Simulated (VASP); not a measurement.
SiB5: single point with PBE

SiB5:

```
Si B
1.0
     2.89358    0.00000    0.00000
    -1.44679    2.50591    0.00000
     0.00000    0.00000    6.45371
Si B
1 5
Direct
  0.66667 0.33333 0.50000
  0.66667 0.33333 0.84308
  0.00000 0.00000 0.00000
  0.66667 0.33333 0.15692
  0.00000 0.00000 0.25243
  0.00000 0.00000 0.74757
```

The cell was generated, and may not be a known phase.

| Item | Value |
| --- | --- |
| Program | VASP 6.6.1 |
| Task | single point |
| Functional | PBE |
| Potentials or basis | VASP PAW PBE potentials, release 64 (Si, B) |
| Cutoff | 500 eV |
| k mesh | 7 × 7 × 2 |
| Occupations | gaussian, width 0.2 eV |
| Spin | no spin polarisation |

- Pressure: 0.1 GPa
- Largest force: 0.015 eV/Å
- Band gap on the k mesh: zero (an odd number of electrons rules out a gap without spin polarisation)

Forces on the atoms (eV/Å):
```
Si   0.000  0.000  0.000
B    0.000  0.000 -0.003
B    0.000  0.000  0.000
B    0.000  0.000  0.003
B    0.000  0.000  0.015
B    0.000  0.000 -0.015
```

Levels at points of the mesh, in eV from the Fermi level:
| k point | band 7 | band 8 | band 9 | band 10 | band 11 | band 12 | band 13 | band 14 |
| --- | --- | --- | --- | --- | --- | --- | --- | --- |
| (0.00, 0.00, 0.00) | -2.03 | 0.70 | 0.70 | 4.70 | 4.90 | 4.90 | 5.36 | 5.36 |
| (0.00, 0.00, 0.50) | 0.40 | 0.40 | 0.66 | 1.36 | 5.16 | 5.16 | 6.66 | 6.66 |

It took 9.8 s on 1 thread of Intel(R) Xeon(R) Platinum 8375C CPU @ 2.90GHz (Ice Lake), with other jobs on the host, peak memory 0.16 GiB.

Caveat: the k points lie up to 0.49 Å⁻¹ apart, too coarse for converged energies and pressures of a metal.
